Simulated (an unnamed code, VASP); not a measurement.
## One calculation of Cu, two programs

The input INCAR:

```
SYSTEM = Cu
PREC = Accurate
ENCUT = 700
EDIFF = 1E-7
ISMEAR = 0
SIGMA = 0.1
LREAL = .False.
LASPH = .True.
NELM = 120
ALGO = Normal
ISIF = 3
LWAVE = .False.
LCHARG = .False.
IBRION = 2
NSW = 100
EDIFFG = -0.05
GGA_COMPAT = .False.
NELMIN = 4
```

The input KPOINTS:

```
regular mesh
0
Gamma
  10 10 10
  0 0 0
```

Contents of POSCAR:

```
Cu
1.0
    0.0000000000      1.8250000000      1.8250000000
    1.8250000000      0.0000000000      1.8250000000
    1.8250000000      1.8250000000      0.0000000000
Cu
1
Direct
    0.0000000000      0.0000000000      0.0000000000
```

Input for the unnamed code:

```yaml
crystal:
  lattice:
    - [0.0, 1.825, 1.825]
    - [1.825, 0.0, 1.825]
    - [1.825, 1.825, 0.0]
  atoms:
    - { symbol: Cu, position: [0.0, 0.0, 0.0] }
basis:
  ecutwfc: 420
kpoints:
  mp_grid: { grid: [10, 10, 10] }
hamiltonian:
  xc: lda
  pseudopotentials: { kind: paw, paw: { folder: soft_1 } }
scf:
  occupations: { method: gaussian, width: 0.1 }
output:
  forces: true
  stress: true
  eigenvalues: true
relax:
  adjacent_minimum: "off"
  f_tol: 0.05
  max_steps: 80
  cell: { stress_tol: 0.5 }
```

Alike in both runs: task relaxation of cell and atoms; functional LDA; k mesh 10 × 10 × 10; occupations gaussian, width 0.1 eV; no spin polarisation.

```csv
,VASP,unnamed code
version,VASP 6.6.1,unnamed code
potentials or method,"VASP PAW LDA potentials, release 64 (Cu_sv_GW), cutoff 700 eV","scalar-relativistic, plane waves, PAW"
valence electrons in the cell,19,19
```

```tsv
	VASP	unnamed code	unnamed code less VASP
gap on the k mesh at the Fermi level, each at its own relaxed structure (eV)	none	none	-
relaxed volume (Å³/atom)	10.75	10.90	+0.148
relaxed cell length with the largest relative difference (Å)	2.477	2.489	+0.0113
```

LDA's correlation is that of Perdew and Zunger in VASP and of Perdew and Wang (1992) in the unnamed code. A gap of «none» marks a metal or a gap that the smearing closes.

How long it took:

- unnamed code: 0.85 s of wall time on 4 threads of an AMD EPYC 9R45 (Zen 5), started by `dft run input.yaml --threads 4 --pin off --max-ram 10240MiB --backend cpu --events-out ev --progress --plain --runs-dir out`.

Each run was timed once on a shared host, so it is rough. The unnamed code's time covers its whole relaxation, of 5 steps. The unnamed code was a development build. These times show the scale of the cost.
